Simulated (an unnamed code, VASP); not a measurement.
**Two plane-wave programs on Lu**

```
CELL_PARAMETERS angstrom
3.28968 0.00000 0.00000
-1.64484 2.84894 0.00000
0.00000 0.00000 5.10844
ATOMIC_POSITIONS crystal
Lu 0.33333 0.66667 0.25000
Lu 0.66667 0.33333 0.75000
```

Alike in both runs: task single point; functional LDA; k mesh 18 × 18 × 10; occupations fermi-dirac, width 0.1 eV; no spin polarisation.

```csv
,VASP,unnamed code
version,VASP 6.6.1,unnamed code
potentials or method,"VASP PAW PBE potentials, release 64 (Lu)","plane waves (420 eV) with PAW, scalar-relativistic"
plane-wave cutoff (eV),520,420
valence electrons in the cell,50,50
```

|  | VASP | unnamed code | unnamed code less VASP |
| --- | --- | --- | --- |
| pressure (GPa) | 6.3 | 5.2 | -1.15 |
| traceless stress, the component that is largest in VASP (GPa) | 0.38 | 0.33 | -0.056 |

VASP's potentials were made for PBE, not for LDA, and the unnamed code warns of the same on its side. LDA's correlation is that of Perdew and Zunger in VASP and of Perdew and Wang (1992) in the unnamed code.

Spin-orbit coupling is off throughout.
